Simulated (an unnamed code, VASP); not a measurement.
# YbBi: VASP beside the unnamed code

Contents of INCAR:

```
PREC = Accurate
ENCUT = 520
EDIFF = 1E-6
ISMEAR = 0
SIGMA = 0.05
LREAL = False
LASPH = True
NELM = 100
ALGO = Normal
ISIF = 2
LWAVE = False
LCHARG = True
GGA = CA
LELF = True
LVHAR = True
NBANDS = 26
```

File KPOINTS:

```
Automatic mesh
0
Gamma
  8 8 8
```

Contents of POSCAR:

```
YbBi
1.0
    3.8418803815      0.0000000000      0.0000000000
    0.0000000000      3.8418803815      0.0000000000
    0.0000000000      0.0000000000      3.8418803815
Yb Bi
1 1
Direct
    0.0000000000      0.0000000000      0.0000000000
    0.5000000000      0.5000000000      0.5000000000
```

Input for the unnamed code:

```yaml
crystal:
  lattice:
    - [3.8418803815, 0.0, 0.0]
    - [0.0, 3.8418803815, 0.0]
    - [0.0, 0.0, 3.8418803815]
  atoms:
    - { symbol: Yb, position: [0.0, 0.0, 0.0] }
    - { symbol: Bi, position: [0.5, 0.5, 0.5] }
basis:
  ecutwfc: 420
  ecutrho_ratio: 4
kpoints:
  mp_grid: { grid: [8, 8, 8] }
hamiltonian:
  xc: lda
scf:
  occupations: { method: gaussian, width: 0.05 }
output:
  forces: true
  stress: true
  eigenvalues: true
```

Alike in both runs: task single point; functional LDA; k mesh 8 × 8 × 8; occupations gaussian, width 0.05 eV; no spin polarisation.

```csv
,VASP,unnamed code
version,VASP 6.6.1,unnamed code
potentials or method,"VASP PAW PBE potentials, release 64 (Yb, Bi_d)","scalar-relativistic, plane waves, PAW"
plane-wave cutoff (eV),520,420
valence electrons in the cell,39,39
```

|  | VASP | unnamed code | unnamed code less VASP |
| --- | --- | --- | --- |
| gap on the k mesh at the Fermi level (eV) | none | none | - |
| pressure (GPa) | -1.6 | -1.6 | -0.04 |

VASP's potentials were made for PBE, not for LDA. LDA's correlation is that of Perdew and Zunger in VASP and of Perdew and Wang (1992) in the unnamed code. A gap of «none» marks a metal or a gap that the smearing closes.

Neither program's run includes spin-orbit coupling.

How long it took:

|  | VASP | unnamed code |
| --- | --- | --- |
| wall time | not given | 1.3 s |
| run on | 1 core | 4 threads |
| processor | AMD EPYC 9R45 (Zen 5) | Arm Neoverse V1 |
| launch command | `mpirun -np 1 vasp_std > vasp.out` | `dft run input.yaml --threads 4 --pin off --max-ram 9216MiB --backend cpu --events-out ev --progress --plain --runs-dir out` |

Each run was timed once on a shared host, so it is rough. A time includes anything else that the run computed. The unnamed code was a development build.
